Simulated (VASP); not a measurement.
Runs of VASP 6.6.1 on HfB2. The structure is that of space group P6/mmm (No. 191), or close to it. The cells are those of the table. 

```csv
task,cell,cutoff (eV),gap on the mesh (eV),pressure (GPa)
single point,"a = 3.077, b = 3.077, c = 3.398 Å, angles 90.0, 90.0, 120.0°, 3 atoms",520,none,17.4
relaxation of shape and atoms at fixed volume,"relaxed from a = 3.075, b = 3.075, c = 3.403 Å, angles 90.0, 90.0, 120.0°, 3 atoms",600,none,17.4
single point,"a = 3.107, b = 3.107, c = 3.439 Å, angles 90.0, 90.0, 120.0°, 3 atoms",520,none,7.7
single point,"a = 3.164, b = 3.164, c = 3.522 Å, angles 90.0, 90.0, 120.0°, 3 atoms",520,none,(a)
```

Alike in all rows: level r2SCAN; potentials or basis VASP PAW PBE potentials, release 64 (Hf_pv, B); no spin polarisation; k mesh 15 × 15 × 12; smearing gaussian 0.1 eV.

Fill in the values left out.

(a) -7.8.

Caveats: the PAW data sets were made with another functional, which shifts forces and pressure a little; spin-orbit coupling is left out, which moves the levels of the heavy elements; the cell stands under pressure (at least some runs); the cell stands under tension (at least some runs).

A k mesh can miss the band edges, and the runs leave out spin-orbit coupling on Hf.

A gap of «none» marks levels without a gap at the run's occupations.

Wall-clock times with 3 atoms in the input: r2SCAN single point (3 runs), 87 s to 1.7 min each; r2SCAN cell relaxation, 3.1 min. They ran on one MPI rank of Intel Xeon 6975P-C (Granite Rapids). Launch command: `mpirun -np 1 vasp_std > vasp.out`. The times give a sense of scale, and aren't a controlled comparison. The hosts were shared with other jobs.
